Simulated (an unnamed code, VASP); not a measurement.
# BN: VASP beside the unnamed code

```
B N
1.0
     0.00000    1.76412    1.76412
     1.76412    0.00000    1.76412
     1.91489    1.91489   -0.15077
B N
1 1
Direct
  0.00000 0.00000 0.00000
  0.75000 0.75000 0.75000
```

Alike in both runs: task single point; functional LDA; k mesh 12 × 12 × 12; occupations gaussian, width 0.05 eV; no spin polarisation.

|  | VASP | unnamed code |
| --- | --- | --- |
| version | VASP 6.6.1 | unnamed code |
| potentials or method | VASP PAW LDA potentials, release 64 (B, N) | scalar-relativistic, plane waves, PAW |
| plane-wave cutoff (eV) | 600 | 520 |
| valence electrons in the cell | 8 | 8 |

VASP gave:

- gap on the k mesh at the Fermi level (eV): 3.74
- least direct gap on the mesh (eV): 4.87
- pressure (GPa): -20.2
- traceless stress, the component that is largest in VASP (GPa): -29.97
- rms of the force components (eV/Å): 0.399

Task: What did the unnamed code give for the same quantities?

Result: gap on the k mesh at the Fermi level (eV): 3.75; least direct gap on the mesh (eV): 4.87; pressure (GPa): -20.9; traceless stress, the component that is largest in VASP (GPa): -29.80; rms of the force components (eV/Å): 0.413.

The unnamed code warns that its potentials were made for another functional, while VASP's fit it. LDA's correlation is that of Perdew and Zunger in VASP and of Perdew and Wang (1992) in the unnamed code. Atom by atom the forces differ by 0.014 eV/Å (rms over components).

Run times:

|  | VASP | unnamed code |
| --- | --- | --- |
| wall time | not given | 5 s |
| run on | 1 core | 1 thread |
| processor | Intel Xeon Platinum 8375C (Ice Lake) | Arm Neoverse N1 |
| launch command | `mpirun -np 1 vasp_std > vasp.out` | `dft run input.yaml --threads 1 --pin off --max-ram 2048MiB --backend cpu --events-out ev --progress --plain --runs-dir out` |

Each run was timed once on a shared host, so it is rough. A time includes anything else that the run computed. The unnamed code was a development build.
